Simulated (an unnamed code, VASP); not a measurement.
Zr2F in VASP and in the unnamed code

```
Zr F
1.0
     3.19131    0.00000    0.00000
     0.00000    3.19131    0.00000
     0.00000    0.00000    9.20304
Zr F
4 2
Direct
  0.00000 0.50000 0.12500
  0.00000 0.50000 0.62500
  0.50000 0.00000 0.37500
  0.50000 0.00000 0.87500
  0.00000 0.00000 0.00000
  0.50000 0.50000 0.50000
```

Alike in both runs: task relaxation of cell and atoms; functional PBE; k mesh 6 × 6 × 2; occupations gaussian, width 0.1 eV; no spin polarisation.

|  | VASP | unnamed code |
| --- | --- | --- |
| version | VASP 6.6.1 | unnamed code |
| potentials or method | VASP PAW PBE potentials, release 64 (Zr_sv, F), cutoff 600 eV | scalar-relativistic, plane waves, PAW |
| valence electrons in the cell | 62 | 62 |

VASP gave:

```
gap on the k mesh at the Fermi level, each at its own relaxed structure (eV) : none
relaxed volume (Å³/atom)                                                     : 18.81
relaxed cell length with the largest relative difference (Å)                 : 11.218
```

Question: Which values does the unnamed code return?

Answer: gap on the k mesh at the Fermi level, each at its own relaxed structure (eV): none; relaxed volume (Å³/atom): 18.85; relaxed cell length with the largest relative difference (Å): 11.306.

A gap of «none» marks a metal or a gap that the smearing closes.

Noted on VASP's run: the volume moved by over 15 %.

Wall times: PBE cell relaxation in the unnamed code, 56 s on one thread of Arm Neoverse V1. Each time covers all that its run computed. The hosts were shared, so the times are rough. The unnamed code was a development build.
